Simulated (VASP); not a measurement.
Set up this calculation in VASP 6.6.1, as the native input.

```
Task                   : single point
Functional             : LDA
Potentials or basis    : VASP PAW LDA potentials, release 64 (Ti_sv, Al)
Cutoff                 : 500 eV
k mesh                 : 14 × 14 × 10
Occupations            : gaussian, width 0.1 eV
Spin                   : no spin polarisation
Dipole correction      : no
Further INCAR settings : ALGO = Normal; EDIFF = 1e-06; NBANDS = 14
```

The structure of TiAl lies in POSCAR:

```
TiAl
1.0
    2.8107518100      0.0000000000      0.0000000000
    0.0000000000      2.8107518100      0.0000000000
    0.0000000000      0.0000000000      4.0664219200
Ti Al
1 1
Direct
    0.5000000000      0.5000000000      0.5000000000
    0.0000000000      0.0000000000      0.0000000000
```

One way to write it, as run:

INCAR

```
  PREC = Accurate
  ENCUT = 500
  EDIFF = 1E-6
  ISMEAR = 0
  SIGMA = 0.1
  LREAL = F
  LASPH = T
  NELM = 120
  ALGO = Normal
  ISIF = 2
  LWAVE = F
  LCHARG = F
  NBANDS = 14
  GGA_COMPAT = F
```

KPOINTS

```
regular mesh
0
Gamma
  14 14 10
```

Potentials or basis: VASP PAW LDA potentials, release 64 (Ti_sv, Al).

Run with:

```sh
$ cat potpaw_LDA.64/Ti_sv/POTCAR potpaw_LDA.64/Al/POTCAR > POTCAR
$ mpirun -np 1 vasp_std > vasp.out
```

Results of the run:

```json
{"Pressure": "-5.5 GPa", "Band gap on the k mesh": "zero (an odd number of electrons rules out a gap without spin polarisation)"}
```

Caveat: the cell stands under tension.

Wall time 61 s on 1 thread of Intel(R) Xeon(R) Processor (Emerald Rapids), on a shared host, peak memory 0.2 GiB.
